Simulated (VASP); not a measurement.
# Cr (Im-3m) in VASP: a series of runs

The runs below take Cr through single point, with PBE.

Everything below comes from runs of VASP 6.6.1. Logs are shortened: lines on timing, memory, paths and dates and some standing lists are left out, and cuts for length are marked.

## Step 1: The cell of the first run

It takes space group Im-3m (No. 229, cubic). Conventional cell: a = 2.866 Å, b = 2.866 Å, c = 2.866 Å, α = 90.00°, β = 90.00°, γ = 90.00°. Cr (site symmetry m-3m) has 14 Cr at 2.48 to 2.87 Å within 3.3 Å.

## Step 2: Single point, PBE, collinear spin, antiferromagnetic start

INCAR

```
PREC = Accurate ; ENCUT = 500
EDIFF = 1E-6 ; ISMEAR = -1
SIGMA = 0.05 ; LREAL = False
LASPH = True ; NELM = 200
ALGO = Normal ; ISIF = 2
LWAVE = False ; LCHARG = True
ISPIN = 2 ; MAGMOM = 1.5 -1.5
LORBIT = 11 ; LMAXMIX = 4
GGA = PE ; LELF = True
LVHAR = True ; NBANDS = 23
GGA_COMPAT = False
```

KPOINTS

```
regular mesh
0
Gamma
  18 18 18
```

POSCAR

```
Cr
1.0
    2.8658123414      0.0000000000      0.0000000000
    0.0000000000      2.8658123414      0.0000000000
    0.0000000000      0.0000000000      2.8658123414
Cr
2
Direct
    0.0000000000      0.0000000000      0.0000000000
    0.5000000000      0.5000000000      0.5000000000
```

Potentials or basis: VASP PAW PBE potentials, release 64 (Cr_pv).

The run is started by

```bash
$ cat potpaw_PBE.64/Cr_pv/POTCAR > POTCAR
$ mpirun -np 1 vasp_std > vasp.out
```

OUTCAR:

```text
PREC = Accurate
   ENCUT = 500
   EDIFF = 1E-6
   ISMEAR = -1
   LREAL = False
   LASPH = True
   NELM = 200
   ISIF = 2
   ISPIN = 2
   LORBIT = 11
   GGA = PE

 ion  position               nearest neighbor table
   1  0.000  0.000  0.000-   2 2.48   2 2.48   2 2.48   2 2.48   2 2.48   2 2.48   2 2.48   2 2.48

   2  0.500  0.500  0.500-   1 2.48   1 2.48   1 2.48   1 2.48   1 2.48   1 2.48   1 2.48   1 2.48

  LATTYP: Found a simple cubic cell.
 ALAT       =     2.8658123414

  Lattice vectors:

 A1 = (   2.8658123414,   0.0000000000,   0.0000000000)
 A2 = (   0.0000000000,   2.8658123414,   0.0000000000)
 A3 = (   0.0000000000,   0.0000000000,   2.8658123414)

Analysis of symmetry for initial positions (statically):
=====================================================================
 Subroutine PRICEL returns following result:

  LATTYP: Found a body centered cubic cell.
 ALAT       =     2.8658123414

  Lattice vectors:

 A1 = (   1.4329061707,   1.4329061707,  -1.4329061707)
 A2 = (  -1.4329061707,   1.4329061707,   1.4329061707)
 A3 = (   1.4329061707,  -1.4329061707,   1.4329061707)

   2 primitive cells build up your supercell.

 Routine SETGRP: Setting up the symmetry group for a
 simple cubic supercell.

 Subroutine GETGRP returns: Found 48 space group operations
 (whereof 48 operations were pure point group operations)
 out of a pool of 48 trial point group operations.

The static configuration has the point symmetry O_h .

Analysis of symmetry for dynamics (positions and initial velocities):
=====================================================================
 Subroutine PRICEL returns following result:

  LATTYP: Found a body centered cubic cell.
 ALAT       =     2.8658123414

  Lattice vectors:

 A1 = (   1.4329061707,   1.4329061707,  -1.4329061707)
 A2 = (  -1.4329061707,   1.4329061707,   1.4329061707)
 A3 = (   1.4329061707,  -1.4329061707,   1.4329061707)

   2 primitive cells build up your supercell.

 Routine SETGRP: Setting up the symmetry group for a
 simple cubic supercell.

 Subroutine GETGRP returns: Found 48 space group operations
 (whereof 48 operations were pure point group operations)
 out of a pool of 48 trial point group operations.

The dynamic configuration has the point symmetry O_h .

Analysis of structural, dynamic, and magnetic symmetry:
=====================================================================
 Subroutine PRICEL returns following result:

  LATTYP: Found a body centered cubic cell.
 ALAT       =     2.8658123414

  Lattice vectors:

 A1 = (   1.4329061707,   1.4329061707,  -1.4329061707)
 A2 = (  -1.4329061707,   1.4329061707,   1.4329061707)
 A3 = (   1.4329061707,  -1.4329061707,   1.4329061707)

   2 primitive cells build up your supercell.

 Routine SETGRP: Setting up the symmetry group for a
 simple cubic supercell.

 Subroutine GETGRP returns: Found 48 space group operations
 (whereof 48 operations were pure point group operations)
 out of a pool of 48 trial point group operations.

The overall configuration has the point symmetry O_h .

 Subroutine INISYM returns: Found 48 space group operations
 (whereof 48 operations are pure point group operations),
 and found     2 'primitive' translations

----------------------------------------------------------------------------------------

                                     Primitive cell

  volume of cell :      11.7683

  direct lattice vectors                    reciprocal lattice vectors
     1.432906171  1.432906171 -1.432906171     0.348941201  0.348941201  0.000000000
    -1.432906171  1.432906171  1.432906171     0.000000000  0.348941201  0.348941201
     1.432906171 -1.432906171  1.432906171     0.348941201  0.000000000  0.348941201

  length of vectors
     2.481866290  2.481866290  2.481866290     0.493477379  0.493477379  0.493477379

  position of ions in fractional coordinates (direct lattice)
     0.000000000  0.000000000  0.000000000

  ion indices of the primitive-cell ions
   primitive index   ion index
                 1           1

----------------------------------------------------------------------------------------

 KPOINTS: regular mesh

Automatic generation of k-mesh.
 Grid dimensions read from file:
 generate k-points for:   18   18   18

 Generating k-lattice:

  Cartesian coordinates                     Fractional coordinates (reciprocal lattice)
     0.019385622  0.000000000  0.000000000     0.055555556  0.000000000  0.000000000
     0.000000000  0.019385622  0.000000000     0.000000000  0.055555556  0.000000000
     0.000000000  0.000000000  0.019385622     0.000000000  0.000000000  0.055555556

  Length of vectors
     0.019385622  0.019385622  0.019385622

  Shift w.r.t. Gamma in fractional coordinates (k-lattice)
     0.000000000  0.000000000  0.000000000

 Subroutine IBZKPT returns following result:
 ===========================================

 Found    220 irreducible k-points:

 Following reciprocal coordinates:
            Coordinates               Weight
  0.000000  0.000000  0.000000      1.000000
  0.055556  0.000000  0.000000      6.000000
  0.111111  0.000000  0.000000      6.000000
  0.166667  0.000000  0.000000      6.000000
  0.222222  0.000000  0.000000      6.000000
  0.277778  0.000000  0.000000      6.000000
[... 16 lines left out ...]
  0.277778  0.111111  0.000000     24.000000
  0.333333  0.111111  0.000000     24.000000
 [... further k-points ...]
   k-points           NKPTS =    220   k-points in BZ     NKDIM =    220   number of bands    NBANDS=     23
   number of dos      NEDOS =    301   number of ions     NIONS =      2
   total plane-waves  NPLWV =  13824
   dimension x,y,z NGX =    24 NGY =   24 NGZ =   24
   dimension x,y,z NGXF=    48 NGYF=   48 NGZF=   48
   ions per type =               2
   NGX,Y,Z   is equivalent  to a cutoff of  13.92, 13.92, 13.92 a.u.
   NGXF,Y,Z  is equivalent  to a cutoff of  27.84, 27.84, 27.84 a.u.
 SYSTEM =  unknown system
   PREC   = accura    normal or accurate (medium, high low for compatibility)
   ISTART =      0    job   : 0-new  1-cont  2-samecut
   ICHARG =      2    charge: 1-file 2-atom 10-const
   ISPIN  =      2    spin polarized calculation?
   LNONCOLLINEAR =      F non collinear calculations
   LSORBIT =      F    spin-orbit coupling
   LASPH  =      T    aspherical Exc in radial PAW
   ENCUT  =  500.0 eV  36.75 Ry    6.06 a.u.   5.23  5.23  5.23*2*pi/ulx,y,z
   NELM   =    200;   NELMIN=  2; NELMDL= -5     # of ELM steps
   EDIFF  = 0.1E-05   stopping-criterion for ELM
   LREAL  =      F    real-space projection
   EDIFFG = 0.1E-04   stopping-criterion for IOM
   NSW    =      0    number of steps for IOM
   IBRION =     -1    ionic relax: 0-MD 1-quasi-New 2-CG
   NFREE  =      0    steps in history (QN), initial steepest desc. (CG)
   ISIF   =      2    stress and relaxation
   ISYM   =      2    0-nonsym 1-usesym 2-fastsym
   POTIM  = 0.5000    time-step for ionic-motion
   TEBEG  =    0.0;   TEEND  =   0.0 temperature during run
   PSTRESS=    0.0 pullay stress
   NELECT =      24.0000    total number of electrons
   NUPDOWN=      -1.0000    fix difference up-down
   EMIN   =  10.00;   EMAX   =-10.00  energy-range for DOS
   EFERMI =   0.00;   METHOD = LEGACY
   ISMEAR =    -1;   SIGMA  =   0.05  broadening in eV -4-tet -1-fermi 0-gaus
   EFERMI_NEDOS =   21; number of points for ismear=-14 and -15
   IALGO  =     38    algorithm
   IMIX   =      4    mixing-type and parameters
     AMIX     =   0.40;   BMIX     =  1.00
     AMIX_MAG =   1.60;   BMIX_MAG =  1.00
  volume/ion in A,a.u.               =      11.77        79.42
  Fermi-wavevector in a.u.,A,eV,Ry     =   1.647773  3.113840 36.941958  2.715157
  Thomas-Fermi vector in A             =   2.737175
   LORBIT       =     11    0 simple, 1 ext, 2 COOP (PROOUT), +10 PAW based schemes
   GGA     = PE    functional components
   LHFCALC =     F    Hartree Fock is set to
   AEXX    =    0.0000 exact exchange contribution
   IVDW    =     0    specifies the selected vdW correction
   LEPSILON=     F    determine dielectric tensor
   LRPA    =     F    only Hartree local field effects (RPA)
 spin polarized calculation
  energy-cutoff  :      500.00
  volume of cell :       23.54
 maximum number of plane-waves:       624
 NGX is ok and might be reduce to    24

 number of electron      23.9999978 magnetization       0.0000000

 number of electron      23.9999978 magnetization      -0.0000000

 Free energy of the ion-electron system (eV)
  ---------------------------------------------------
  ext. energy  EPLUGINS =         0.00000000
  ---------------------------------------------------
  free energy    TOTEN  =       -19.06422084 eV

  energy without entropy =      -19.05933234  energy(sigma->0) =      -19.06177659

 E-fermi :  10.6880     XC(G=0): -13.5465

 val. band max:       10.6844038070   @ k =   0.3333   0.0556   0.0556
 cond. band min:      10.7119282690   @ k =   0.4444   0.1111   0.1111
 fundamental gap:      0.0275244620
 Fermi energy:        10.6879873799

 spin component 1

 k-point     1 :       0.0000    0.0000    0.0000
  band No.  band energies     occupation
      1     -32.8512      1.00000
      2     -32.8512      1.00000
      3     -32.8512      1.00000
      4     -31.5871      1.00000
      5     -31.5871      1.00000
      6     -31.5871      1.00000
[... 613 lines left out ...]
     22      25.6839      0.00000
     23      28.4067      0.00000

 [... further k-points ...]

 spin component 2

 k-point     1 :       0.0000    0.0000    0.0000
  band No.  band energies     occupation
      1     -32.8512      1.00000
      2     -32.8512      1.00000
      3     -32.8512      1.00000
      4     -31.5871      1.00000
      5     -31.5871      1.00000
      6     -31.5871      1.00000
[... 613 lines left out ...]
     22      25.6839      0.00000
     23      28.4067      0.00000

 [... further k-points ...]

------------------------ aborting loop because EDIFF is reached ----------------------------------------

  FORCE on cell =-STRESS in cart. coord.  units (eV):
  Direction    XX          YY          ZZ          XY          YZ          ZX
  --------------------------------------------------------------------------------------
  -------------------------------------------------------------------------------------
  Total       -0.0332206     -0.0332206     -0.0332206     -0.0000000     -0.0000000      0.0000000
  in kB       -2.2613850     -2.2613850     -2.2613850     -0.0000000     -0.0000000      0.0000000
  external PRESSURE =      -2.2613850 kB  Pullay stress =       0.0000000 kB

 VOLUME and BASIS-vectors are now :
 -----------------------------------------------------------------------------
  energy-cutoff  :      500.00
  volume of cell :       23.54
      direct lattice vectors                 reciprocal lattice vectors
     2.865812341  0.000000000  0.000000000     0.348941201  0.000000000  0.000000000
     0.000000000  2.865812341  0.000000000     0.000000000  0.348941201  0.000000000
     0.000000000  0.000000000  2.865812341     0.000000000  0.000000000  0.348941201

 POSITION                                       TOTAL-FORCE (eV/Angst)
 -----------------------------------------------------------------------------------
      0.00000      0.00000      0.00000         0.000000      0.000000      0.000000
      1.43291      1.43291      1.43291        -0.000000     -0.000000     -0.000000
 -----------------------------------------------------------------------------------
    total drift:                                0.000000      0.000000     -0.000000

  FREE ENERGIE OF THE ION-ELECTRON SYSTEM (eV)
  ---------------------------------------------------
  free  energy   TOTEN  =       -19.0642208353 eV

  energy  without entropy=      -19.0593323432  energy(sigma->0) =      -19.06177659

 total charge

# of ion       s       p       d       tot
------------------------------------------
    1        0.433   6.391   4.197  11.022
    2        0.433   6.391   4.197  11.022
--------------------------------------------------
tot          0.867  12.782   8.394  22.043

 magnetization (x)

# of ion       s       p       d       tot
------------------------------------------
    1        0.014   0.008   1.092   1.114
    2       -0.014  -0.008  -1.092  -1.114
--------------------------------------------------
tot          0.000   0.000  -0.000  -0.000
```

It took 3.5 min on 1 thread of Oxide Virtual Turin-like, shared host; peak memory 0.23 GiB.

Results:

| Property | Result |
| --- | --- |
| Free energy | -19.0642 eV |
| Pressure | -0.2 GPa |
| Band gap on the k mesh | zero (filled and empty bands overlap) |
| Net moment | 0.00 μB per cell |
| Site moments | Cr +1.11, -1.11 μB |
| Valence electrons inside the program's atomic spheres | Cr 11.02 |

Levels at points of the mesh, in eV from the Fermi level:
Spin up:
| k point | band 9 | band 10 | band 11 | band 12 | band 13 | band 14 | band 15 | band 16 |
| --- | --- | --- | --- | --- | --- | --- | --- | --- |
| (0.00, 0.00, 0.00) | -4.15 | -0.87 | -0.87 | -0.87 | 1.26 | 1.26 | 2.61 | 2.61 |
| (0.50, 0.00, 0.00) | -2.04 | -1.28 | -0.80 | -0.80 | 0.21 | 0.22 | 0.22 | 1.36 |
| (0.50, 0.50, 0.00) | -2.35 | -2.35 | 1.10 | 1.10 | 1.11 | 1.12 | 1.37 | 2.02 |
| (0.50, 0.50, 0.50) | -2.56 | -1.85 | -1.85 | -1.85 | 1.17 | 1.17 | 2.08 | 2.08 |
Spin down:
```
           k point  band 10  band 11  band 12  band 13  band 14  band 15
(0.00, 0.00, 0.00)    -0.87    -0.87    -0.87     1.26     1.26     2.61
(0.50, 0.00, 0.00)    -1.28    -0.80    -0.80     0.21     0.22     0.22
(0.50, 0.50, 0.00)    -2.35     1.10     1.10     1.11     1.12     1.37
(0.50, 0.50, 0.50)    -1.85    -1.85    -1.85     1.17     1.17     2.08
```

Caveat: the antiferromagnetic order is the one typed at the start, and another may lie lower.

## Step 3: Single point, PBE, collinear spin, antiferromagnetic start

INCAR

```
SYSTEM = Cr
ALGO = Normal ; EDIFF = 1E-6
ENCUT = 500 ; GGA = PE
GGA_COMPAT = .False. ; ISIF = 2
ISMEAR = -1 ; ISPIN = 2
LASPH = .True. ; LCHARG = .True.
LELF = .True. ; LMAXMIX = 4
LORBIT = 11 ; LREAL = .False.
LVHAR = .True. ; LWAVE = .False.
MAGMOM = 1.5 -1.5 ; NBANDS = 23
NELM = 200 ; PREC = Accurate
SIGMA = 0.05
```

KPOINTS

```
k-points
0
Gamma
  18 18 18
  0 0 0
```

POSCAR is that of step 2.

Potentials or basis: VASP PAW PBE potentials, release 64 (Cr_pv).

The run is started by

```bash
$ cat potpaw_PBE.64/Cr_pv/POTCAR > POTCAR
$ mpirun -np 1 vasp_std > vasp.out
```

Run time: 3.2 min. Hardware: 1 thread of Oxide Virtual Turin-like, shared host; peak memory 0.23 GiB.

Results (log left out):

```yaml
Free_energy: -19.0642 eV
Pressure: -0.2 GPa
Band_gap_on_the_k_mesh: zero (filled and empty bands overlap)
Net_moment: 0.00 μB per cell
Site_moments: Cr +1.11, -1.11 μB
Valence_electrons_inside_the_program's_atomic_spheres: Cr 11.02
```

Levels at points of the mesh, in eV from the Fermi level:
Spin up:
| k point | band 10 | band 11 | band 12 | band 13 | band 14 | band 15 |
| --- | --- | --- | --- | --- | --- | --- |
| (0.00, 0.00, 0.00) | -0.87 | -0.87 | -0.87 | 1.26 | 1.26 | 2.61 |
| (0.50, 0.00, 0.00) | -1.28 | -0.80 | -0.80 | 0.21 | 0.22 | 0.22 |
| (0.50, 0.50, 0.00) | -2.35 | 1.10 | 1.10 | 1.11 | 1.12 | 1.37 |
| (0.50, 0.50, 0.50) | -1.85 | -1.85 | -1.85 | 1.17 | 1.17 | 2.08 |
Spin down:
```csv
k point,band 10,band 11,band 12,band 13,band 14,band 15
"(0.00, 0.00, 0.00)",-0.87,-0.87,-0.87,1.26,1.26,2.61
"(0.50, 0.00, 0.00)",-1.28,-0.80,-0.80,0.21,0.22,0.22
"(0.50, 0.50, 0.00)",-2.35,1.10,1.10,1.11,1.12,1.37
"(0.50, 0.50, 0.50)",-1.85,-1.85,-1.85,1.17,1.17,2.08
```

Caveat: the antiferromagnetic order is the one typed at the start, and another may lie lower.

The gap in the log of VASP goes by the Fermi energy; the results here count the filled bands.